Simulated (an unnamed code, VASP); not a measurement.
# BaS: VASP beside the unnamed code

```xyz
4
Lattice="5.4874 0.0000 0.0000 -2.7437 4.7522 0.0000 0.0000 0.0000 6.5085" Properties=species:S:1:pos:R:3 pbc="T T T"
Ba    0.0000    3.1682   -0.4068
Ba    2.7437    1.5841    2.8475
S     0.0000    3.1682    2.8475
S     2.7437    1.5841    6.1017
```

Alike in both runs: task single point; functional PBE; k mesh 6 × 6 × 4; no spin polarisation.

```csv
,VASP,unnamed code
version,VASP 6.6.1,unnamed code
potentials or method,"VASP PAW PBE potentials, release 64 (Ba_sv, S)","plane waves, PAW"
plane-wave cutoff (eV),520,420
occupations,"gaussian, width 0.01 eV",fixed
valence electrons in the cell,32,32
```

The unnamed code gave:

- gap on the k mesh at the Fermi level (eV): 2.61
- pressure (GPa): -1.7
- traceless stress, the component that is largest in VASP (GPa): -0.20

Q: Estimate VASP's values.

A: gap on the k mesh at the Fermi level (eV): 2.53; pressure (GPa): -1.3; traceless stress, the component that is largest in VASP (GPa): -0.14.

The unnamed code's warnings: structure snapped to symmetry.

Neither program's run includes spin-orbit coupling.

Cost of the runs:

|  | VASP | unnamed code |
| --- | --- | --- |
| wall time | not given | 2.4 s |
| run on | 1 core | 2 threads |
| processor | Intel Xeon 8259CL | Arm Neoverse V1 |
| launch command | `mpirun -np 1 vasp_std > vasp.out` | `dft run input.yaml --threads 2 --pin off --max-ram 2764MiB --backend cpu --events-out ev --progress --plain --runs-dir out` |

Each run was timed once on a host shared with other jobs, which can slow it. A time includes anything else that the run computed. The unnamed code was a development build.
